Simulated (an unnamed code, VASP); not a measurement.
BeTe: VASP beside the unnamed code

The input INCAR:

```
  PREC = Accurate
  ENCUT = 520
  EDIFF = 1E-6
  ISMEAR = -1
  SIGMA = 0.02
  LREAL = F
  LASPH = T
  NELM = 100
  ALGO = Normal
  ISIF = 2
  LWAVE = F
  LCHARG = F
  GGA = PE
  NBANDS = 11
```

Contents of KPOINTS:

```
regular mesh
0
Gamma
  8 8 8
```

The input POSCAR:

```
BeTe
1.0
   -0.0428536366      2.8286228760      2.8286228760
    2.8286228760     -0.0428536366      2.8286228760
    2.7857692395      2.7857692395      0.0000000000
Be Te
1 1
Direct
   -0.0016618570     -0.0016618570      0.0016618570
    0.2516618570      0.2516618570      0.2483381430
```

Input for the unnamed code:

```yaml
crystal:
  lattice:
    - [-0.0428536366, 2.828622876, 2.828622876]
    - [2.828622876, -0.0428536366, 2.828622876]
    - [2.7857692395, 2.7857692395, 0.0]
  atoms:
    - { symbol: Be, position: [-0.001661857, -0.001661857, 0.001661857] }
    - { symbol: Te, position: [0.251661857, 0.251661857, 0.248338143] }
kpoints:
  mp_grid: { grid: [8, 8, 8] }
  band_path:
    path:
      - [0.0, 0.0, 0.0]
      - [-0.5, -0.5, 0.0]
      - [-0.375, -0.375, 0.25]
      - [-0.375, 0.0, 0.375]
      - [0.0, 0.0, 0.5]
      - [-0.5, -0.25, 0.25]
    npoints: 1
hamiltonian:
  xc: pbe
scf:
  occupations: { method: fermi_dirac, width: 0.02 }
  n_extra_bands: 4
output:
  forces: true
  stress: true
  eigenvalues: true
  write_density: true
  write_potential: true
  elf: true
  volumetric_format: npy
```

Change from the starting cell: shear_xy strain -3.0%.

Alike in both runs: task single point; functional PBE; k mesh 8 × 8 × 8; occupations fermi-dirac, width 0.02 eV; no spin polarisation.

```csv
,VASP,unnamed code
version,VASP 6.6.1,unnamed code
potentials or method,"VASP PAW PBE potentials, release 64 (Be, Te)","plane waves, PAW"
plane-wave cutoff (eV),520,420
valence electrons in the cell,8,18
```

The unnamed code gave:

| Quantity | Value |
| --- | --- |
| gap on the k mesh at the Fermi level (eV) | 1.85 |
| pressure (GPa) | 0.2 |
| traceless stress, the component that is largest in VASP (GPa) | 1.52 |
| rms of the force components (eV/Å) | 0.004 |

Task: What did VASP give for the same quantities?

Result: gap on the k mesh at the Fermi level (eV): 1.84; pressure (GPa): 0.4; traceless stress, the component that is largest in VASP (GPa): 1.53; rms of the force components (eV/Å): 0.005.

Atom by atom the forces differ by 0.002 eV/Å (rms over components). VASP's potentials hold 8 valence electrons a cell and the unnamed code's 18, so a difference there can come from the potentials and not from the codes.

Neither program's run includes spin-orbit coupling.

Cost of the runs:

|  | VASP | unnamed code |
| --- | --- | --- |
| wall time | not given | 2.4 s |
| run on | 1 core | 4 threads |
| processor | AMD EPYC 7R43 (Zen 3) | Arm Neoverse V1 |
| launch command | `mpirun -np 1 vasp_std > vasp.out` | `dft run input.yaml --threads 4 --pin off --max-ram 4608MiB --backend cpu --events-out ev --progress --plain --runs-dir out` |

Each run was timed once on a host shared with other jobs, which can slow it. A run may also have computed things that aren't shown. The unnamed code was a development build.
